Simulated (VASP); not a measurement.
# AlP (F-43m) in VASP: notebook

AlP is run at these levels: PBEsol, PBE, r2SCAN; tasks: relaxation of cell and atoms, single point.

Program: VASP 6.6.1. These are calculated values, not measurements. Logs are shortened: lines on timing, memory, paths and dates and some standing lists are left out, and cuts for length are marked.

### Step 1. The cell of the first run

The structure is cubic, space group F-43m (No. 216). Conventional cell: a = 5.505 Å, b = 5.505 Å, c = 5.505 Å, α = 90.00°, β = 90.00°, γ = 90.00°. P (site symmetry -43m) has 4 Al at 2.38 Å within 3.1 Å. Within 3.1 Å of Al (site symmetry -43m) lie 4 P at 2.38 Å.

### Step 2. Relaxation of cell and atoms, PBEsol (20.85 Å³/atom)

Input file POSCAR:

```
AlP
1.0
    0.0000000000      2.7524869036      2.7524869036
    2.7524869036      0.0000000000      2.7524869036
    2.7524869036      2.7524869036      0.0000000000
P Al
1 1
Direct
    0.7500000000      0.7500000000      0.7500000000
    0.0000000000      0.0000000000      0.0000000000
```

Input file INCAR.step1:

```
GGA      = PS             # functional
ISMEAR   = 0              # smearing method
SIGMA    = 0.03           # smearing width, eV
LWAVE    = F              # write WAVECAR
LCHARG   = F              # write CHGCAR
NSW      = 80             # ionic steps
PREC     = Accurate       # precision mode
LASPH    = T              # aspherical terms in the spheres
LREAL    = F              # projectors in reciprocal space
ALGO     = Normal         # electronic algorithm
EDIFF    = 1E-6           # SCF threshold, eV
NELM     = 120            # most SCF steps
GGA_COMPAT= F            
IBRION   = 2              # ionic algorithm
ISIF     = 3              # what is computed and relaxed
EDIFFG   = -0.005         # ionic threshold
NELMIN   = 4            
ENCUT    = 380            # plane-wave cutoff, eV
EFERMI   = MIDGAP       
POTIM    = 0.5            # step
```

Input file INCAR.step3:

```
GGA      = PS             # functional
ISMEAR   = 0              # smearing method
SIGMA    = 0.03           # smearing width, eV
LWAVE    = F              # write WAVECAR
LCHARG   = F              # write CHGCAR
PREC     = Accurate       # precision mode
LASPH    = T              # aspherical terms in the spheres
LREAL    = F              # projectors in reciprocal space
ALGO     = Normal         # electronic algorithm
EDIFF    = 1E-6           # SCF threshold, eV
NELM     = 120            # most SCF steps
GGA_COMPAT= F            
ISIF     = 2              # what is computed and relaxed
ENCUT    = 380            # plane-wave cutoff, eV
EFERMI   = MIDGAP
```

Input file KPOINTS:

```
Automatic mesh
0
Gamma
  6 6 6
  0 0 0
```

Potentials or basis: VASP PAW PBE potentials, release 64 (P, Al).

Launch:

```sh
$ cat potpaw_PBE.64/P/POTCAR potpaw_PBE.64/Al/POTCAR > POTCAR
$ cp INCAR.step1 INCAR
$ cp POSCAR.step1 POSCAR
$ mpirun -np 1 vasp_std > vasp.out
$ cp CONTCAR POSCAR
$ mpirun -np 1 vasp_std > vasp.out
$ cp CONTCAR POSCAR
$ cp INCAR.step3 INCAR
$ mpirun -np 1 vasp_std > vasp.out
```

OUTCAR:

```text
GGA = PS
   ISMEAR = 0
   PREC = Accurate
   LASPH = T
   LREAL = F
   EDIFF = 1E-6
   NELM = 120
   ISIF = 2
   ENCUT = 380
   EFERMI = MIDGAP

 Found     16 irreducible k-points:

 Following reciprocal coordinates:
            Coordinates               Weight
  0.000000  0.000000  0.000000      1.000000
  0.166667  0.000000  0.000000      8.000000
  0.333333  0.000000  0.000000      8.000000
  0.500000  0.000000  0.000000      4.000000
  0.166667  0.166667  0.000000      6.000000
  0.333333  0.166667  0.000000     24.000000
   k-points           NKPTS =     16   k-points in BZ     NKDIM =     16   number of bands    NBANDS=      8
   number of dos      NEDOS =    301   number of ions     NIONS =      2
   total plane-waves  NPLWV =  21952
   dimension x,y,z NGX =    28 NGY =   28 NGZ =   28
   dimension x,y,z NGXF=    56 NGYF=   56 NGZF=   56
   ions per type =               1   1
   NGX,Y,Z   is equivalent  to a cutoff of  12.03, 12.03, 12.03 a.u.
   NGXF,Y,Z  is equivalent  to a cutoff of  24.06, 24.06, 24.06 a.u.
 SYSTEM =  unknown system
   PREC   = accura    normal or accurate (medium, high low for compatibility)
   ISTART =      0    job   : 0-new  1-cont  2-samecut
   ICHARG =      2    charge: 1-file 2-atom 10-const
   ISPIN  =      1    spin polarized calculation?
   LNONCOLLINEAR =      F non collinear calculations
   LSORBIT =      F    spin-orbit coupling
   LASPH  =      T    aspherical Exc in radial PAW
   ENCUT  =  380.0 eV  27.93 Ry    5.28 a.u.   6.15  6.15  6.15*2*pi/ulx,y,z
   NELM   =    120;   NELMIN=  2; NELMDL=  0     # of ELM steps
   EDIFF  = 0.1E-05   stopping-criterion for ELM
   LREAL  =      F    real-space projection
   EDIFFG = 0.1E-04   stopping-criterion for IOM
   NSW    =      0    number of steps for IOM
   IBRION =     -1    ionic relax: 0-MD 1-quasi-New 2-CG
   NFREE  =      0    steps in history (QN), initial steepest desc. (CG)
   ISIF   =      2    stress and relaxation
   ISYM   =      2    0-nonsym 1-usesym 2-fastsym
   POTIM  = 0.5000    time-step for ionic-motion
   TEBEG  =    0.0;   TEEND  =   0.0 temperature during run

   SCALEE = 1.0000    scale energy and forces
   PSTRESS=    0.0 pullay stress
   NELECT =       8.0000    total number of electrons
   NUPDOWN=      -1.0000    fix difference up-down
   EMIN   =  10.00;   EMAX   =-10.00  energy-range for DOS
   EFERMI =   0.00;   METHOD = MIDGAP
   ISMEAR =     0;   SIGMA  =   0.03  broadening in eV -4-tet -1-fermi 0-gaus
   EFERMI_NEDOS =   21; number of points for ismear=-14 and -15
   IALGO  =     38    algorithm
   IMIX   =      4    mixing-type and parameters
     AMIX     =   0.40;   BMIX     =  1.00
     AMIX_MAG =   1.60;   BMIX_MAG =  1.00
  volume/ion in A,a.u.               =      20.48       138.21
  Fermi-wavevector in a.u.,A,eV,Ry     =   0.949842  1.794942 12.275183  0.902201
  Thomas-Fermi vector in A             =   2.078163
   LORBIT       =      0    0 simple, 1 ext, 2 COOP (PROOUT), +10 PAW based schemes
   GGA     = PS    functional components
   LHFCALC =     F    Hartree Fock is set to
   AEXX    =    0.0000 exact exchange contribution
   IVDW    =     0    specifies the selected vdW correction
   LEPSILON=     F    determine dielectric tensor
   LRPA    =     F    only Hartree local field effects (RPA)

   CSHIFT  =0.1000    complex shift for real part using Kramers Kronig

   OMEGAMAX=  -1.0    maximum frequency
 non-spin polarized calculation
 Gauss-broadening in eV      SIGMA  =   0.03
  energy-cutoff  :      380.00
  volume of cell :       40.96
 maximum number of plane-waves:       701
 NGX is ok and might be reduce to    28
   NGX = 13   NGY = 13   NGZ = 13

 number of electron       8.0000000 magnetization

 Free energy of the ion-electron system (eV)
  ---------------------------------------------------
  ext. energy  EPLUGINS =         0.00000000
  ---------------------------------------------------
  free energy    TOTEN  =       -10.98596604 eV

  energy without entropy =      -10.98596604  energy(sigma->0) =      -10.98596604

 E-fermi :   5.2047     XC(G=0):  -9.3382

 val. band max:        4.4808939805   @ k =   0.0000   0.0000   0.0000
 cond. band min:       5.9284185247   @ k =   0.5000   0.5000   0.0000
 fundamental gap:      1.4475245442
 Fermi energy:         5.2046562526

 k-point     1 :       0.0000    0.0000    0.0000
  band No.  band energies     occupation
      1      -7.0101      2.00000
      2       4.4809      2.00000
      3       4.4809      2.00000
      4       4.4809      2.00000
      5       7.6278      0.00000
      6       8.9808      0.00000
      7       8.9808      0.00000
      8       8.9808      0.00000

 k-point     2 :       0.1667    0.0000    0.0000
  band No.  band energies     occupation
      1      -6.7070      2.00000
      2       2.5896      2.00000
      3       4.2374      2.00000
      4       4.2374      2.00000
      5       7.9956      0.00000
      6       9.4146      0.00000
      7       9.4146      0.00000
      8      10.0327      0.00000

 k-point     3 :       0.3333    0.0000    0.0000
  band No.  band energies     occupation
      1      -5.9165      2.00000
      2       0.1207      2.00000
      3       3.8660      2.00000
      4       3.8660      2.00000
      5       7.4259      0.00000
      6       9.4570      0.00000
      7       9.4570      0.00000
      8      12.2446      0.00000

 k-point     4 :       0.5000    0.0000    0.0000
  band No.  band energies     occupation
      1      -5.3268      2.00000
      2      -1.0736      2.00000
      3       3.7166      2.00000
      4       3.7166      2.00000
      5       7.1872      0.00000
      6       9.2242      0.00000
      7       9.2242      0.00000
      8      12.5403      0.00000

 k-point     5 :       0.1667    0.1667    0.0000
  band No.  band energies     occupation
      1      -6.6048      2.00000
      2       2.7658      2.00000
      3       3.7297      2.00000
      4       3.7297      2.00000
      5       7.9871      0.00000
      6       9.0448      0.00000
      7      10.2835      0.00000
      8      10.2835      0.00000

 k-point     6 :       0.3333    0.1667    0.0000
  band No.  band energies     occupation
      1      -5.9642      2.00000
      2       0.8581      2.00000
      3       3.1337      2.00000
      4       3.3011      2.00000
      5       7.7834      0.00000
      6       9.3421      0.00000
      7      10.1672      0.00000
      8      10.8321      0.00000

 [... further k-points ...]

------------------------ aborting loop because EDIFF is reached ----------------------------------------

  FORCE on cell =-STRESS in cart. coord.  units (eV):
  Direction    XX          YY          ZZ          XY          YZ          ZX
  --------------------------------------------------------------------------------------
  -------------------------------------------------------------------------------------
  Total        0.0004573      0.0004573      0.0004573      0.0000000      0.0000000     -0.0000000
  in kB        0.0178884      0.0178884      0.0178884      0.0000000      0.0000000     -0.0000000
  external PRESSURE =       0.0178884 kB  Pullay stress =       0.0000000 kB

 VOLUME and BASIS-vectors are now :
 -----------------------------------------------------------------------------
  energy-cutoff  :      380.00
  volume of cell :       40.96
      direct lattice vectors                 reciprocal lattice vectors
     0.000000000  2.735961371  2.735961371    -0.182751118  0.182751118  0.182751118
     2.735961371  0.000000000  2.735961371     0.182751118 -0.182751118  0.182751118
     2.735961371  2.735961371  0.000000000     0.182751118  0.182751118 -0.182751118

 POSITION                                       TOTAL-FORCE (eV/Angst)
 -----------------------------------------------------------------------------------
      4.10394      4.10394      4.10394         0.000000      0.000000      0.000000
      0.00000      0.00000      0.00000        -0.000000     -0.000000     -0.000000
 -----------------------------------------------------------------------------------
    total drift:                                0.000000      0.000000     -0.000000

  FREE ENERGIE OF THE ION-ELECTRON SYSTEM (eV)
  ---------------------------------------------------
  free  energy   TOTEN  =       -10.9859660414 eV

  energy  without entropy=      -10.9859660414  energy(sigma->0) =      -10.98596604
```

It took 11 s on 1 thread of Intel Xeon 6975P-C (Granite Rapids), shared host; peak memory 0.14 GiB.

Results:

```yaml
Free_energy: -10.9860 eV
Relaxed_volume: 20.48 Å³/atom
Relaxed_cell: a = 3.869 Å, b = 3.869 Å, c = 3.869 Å, α = 60.00°, β = 60.00°, γ = 60.00°
Space_group_after_relaxing_to_0.1_Å: F-43m (No. 216)
Energy_gained_by_relaxing: 1.7 meV/atom
Ionic_steps: 4
Pressure_after_relaxing: 0.0 GPa
Band_gap_on_the_k_mesh: 1.45 eV (least direct gap 3.15 eV)
```

Step by step:
| step | energy change (eV) | largest force (eV/Å) | pressure (GPa) | volume (Å³) |
| --- | --- | --- | --- | --- |
| 1 | 0.0000 | 0.0000 | -1.51 | 41.71 |
| 2 | -0.0023 | 0.0000 | 0.94 | 40.53 |
| 3 | -0.0036 | 0.0000 | 0.00 | 40.96 |
| 4 | -0.0034 | 0.0000 | 0.00 | 40.96 |

Final structure:
```cif
data_structure
_symmetry_space_group_name_H-M 'P 1'
_symmetry_Int_Tables_number 1
_cell_length_a 3.8692
_cell_length_b 3.8692
_cell_length_c 3.8692
_cell_angle_alpha 60.000
_cell_angle_beta 60.000
_cell_angle_gamma 60.000
_cell_volume 40.96
loop_
_atom_site_label
_atom_site_type_symbol
_atom_site_fract_x
_atom_site_fract_y
_atom_site_fract_z
_atom_site_occupancy
P1 P 0.75000 0.75000 0.75000 1
Al1 Al 0.00000 0.00000 0.00000 1
```

Caveat: the PAW data sets were made with another functional, which shifts forces and pressure a little.

### Step 3. Relaxation of cell and atoms, PBEsol (20.85 Å³/atom)

POSCAR is that of step 2.

Changes to INCAR.step1 since step 2:

```diff
@@ -10,3 +10,3 @@
 ALGO     = Normal         # electronic algorithm
-EDIFF    = 1E-6           # SCF threshold, eV
+EDIFF    = 1E-7           # SCF threshold, eV
 NELM     = 120            # most SCF steps
@@ -15,5 +15,5 @@
 ISIF     = 3              # what is computed and relaxed
-EDIFFG   = -0.005         # ionic threshold
+EDIFFG   = -0.002         # ionic threshold
 NELMIN   = 4            
-ENCUT    = 380            # plane-wave cutoff, eV
+ENCUT    = 680            # plane-wave cutoff, eV
 EFERMI   = MIDGAP
```

Input file INCAR.step4:

```
GGA      = PS             # functional
ISMEAR   = 0              # smearing method
SIGMA    = 0.03           # smearing width, eV
LWAVE    = F              # write WAVECAR
LCHARG   = F              # write CHGCAR
PREC     = Accurate       # precision mode
LASPH    = T              # aspherical terms in the spheres
LREAL    = F              # projectors in reciprocal space
ALGO     = Normal         # electronic algorithm
EDIFF    = 1E-7           # SCF threshold, eV
NELM     = 120            # most SCF steps
GGA_COMPAT= F            
ISIF     = 2              # what is computed and relaxed
ENCUT    = 680            # plane-wave cutoff, eV
EFERMI   = MIDGAP
```

Input file KPOINTS:

```
Automatic mesh
0
Gamma
  9 9 9
  0 0 0
```

Potentials or basis: VASP PAW PBE potentials, release 64 (P, Al).

Launch:

```sh
$ cat potpaw_PBE.64/P/POTCAR potpaw_PBE.64/Al/POTCAR > POTCAR
$ cp INCAR.step1 INCAR
$ cp POSCAR.step1 POSCAR
$ mpirun -np 1 vasp_std > vasp.out
$ cp CONTCAR POSCAR
$ mpirun -np 1 vasp_std > vasp.out
$ cp CONTCAR POSCAR
$ mpirun -np 1 vasp_std > vasp.out
$ cp CONTCAR POSCAR
$ cp INCAR.step4 INCAR
$ mpirun -np 1 vasp_std > vasp.out
```

Run time: 42 s. Hardware: 1 thread of Intel Xeon 6975P-C (Granite Rapids), shared host; peak memory 0.21 GiB.

The run converged. Its results:

| Property | Result |
| --- | --- |
| Free energy | -10.9964 eV |
| Relaxed volume | 20.47 Å³/atom |
| Relaxed cell | a = 3.869 Å, b = 3.869 Å, c = 3.869 Å, α = 60.00°, β = 60.00°, γ = 60.00° |
| Space group after relaxing (to 0.1 Å) | F-43m (No. 216) |
| Energy gained by relaxing | 1.8 meV/atom |
| Ionic steps | 5 |
| Pressure after relaxing | 0.0 GPa |
| Band gap on the k mesh | 1.53 eV (least direct gap 3.15 eV) |

Step by step:
```
step  energy change (eV)  largest force (eV/Å)  pressure (GPa)  volume (Å³)
   1              0.0000                0.0000           -1.53        41.71
   2             -0.0024                0.0000            0.95        40.52
   3             -0.0037                0.0000            0.00        40.95
   4             -0.0037                0.0000            0.00        40.95
   5             -0.0037                0.0000            0.00        40.95
```

Final structure:
```xyz
2
Lattice="0.0000 2.7357 2.7357 2.7357 0.0000 2.7357 2.7357 2.7357 0.0000" Properties=species:S:1:pos:R:3 pbc="T T T"
P     4.1036    4.1036    4.1036
Al    0.0000    0.0000    0.0000
```

Levels at points of the mesh, in eV from the valence-band top:
| k point | band 1 | band 2 | band 3 | band 4 | band 5 | band 6 | band 7 | band 8 |
| --- | --- | --- | --- | --- | --- | --- | --- | --- |
| (0.00, 0.00, 0.00) | -11.49 | 0.00 | 0.00 | 0.00 | 3.15 | 4.50 | 4.50 | 4.50 |

Caveat: the PAW data sets were made with another functional, which shifts forces and pressure a little; an odd mesh through Γ misses points on the zone boundary, where band edges can lie.

[end of part 1 of 2]
